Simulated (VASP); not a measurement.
A run of VASP 6.6.1 is set up as follows.

The input INCAR:

```
PREC     = Accurate       # precision mode
ENCUT    = 500            # plane-wave cutoff, eV
EDIFF    = 1E-6           # SCF threshold, eV
ISMEAR   = 1              # smearing method
SIGMA    = 0.1            # smearing width, eV
LREAL    = False          # projectors in reciprocal space
LASPH    = True           # aspherical terms in the spheres
NELM     = 120            # most SCF steps
ALGO     = Normal         # electronic algorithm
ISIF     = 2              # what is computed and relaxed
LWAVE    = False          # write WAVECAR
LCHARG   = False          # write CHGCAR
NBANDS   = 10             # bands
GGA_COMPAT= False
```

File KPOINTS:

```
regular mesh
0
Gamma
  12 12 6
```

File POSCAR:

```
Al
1.0
    2.8124550000      0.0000000000      0.0000000000
   -1.4062280000      2.4356580000      0.0000000000
    0.0000000000      0.0000000000      4.8668500000
Al
2
Direct
    0.6666666667      0.3333333333      0.7500000000
    0.3333333333      0.6666666667      0.2500000000
```

Potentials or basis: VASP PAW LDA potentials, release 64 (Al).

The run is started by

```bash
$ cat potpaw_LDA.64/Al/POTCAR > POTCAR
$ mpirun -np 1 vasp_std > vasp.out
```

Question: Estimate the band gap on the k mesh.

Answer: Zero (bands 3 and 4 overlap by 6.77 eV).

Question: What does it give for the pressure?

Answer: -3.2 GPa.

Stress tensor (GPa, compression positive):
```
-2.12  0.00  0.00
 0.00 -2.12  0.00
 0.00  0.00 -5.49
```

Caveat: the cell stands under tension.

The LDA single point behind this (2 atoms in its input) took 20 s of wall time on one MPI rank of AMD EPYC 7R13. The host was shared with other jobs.
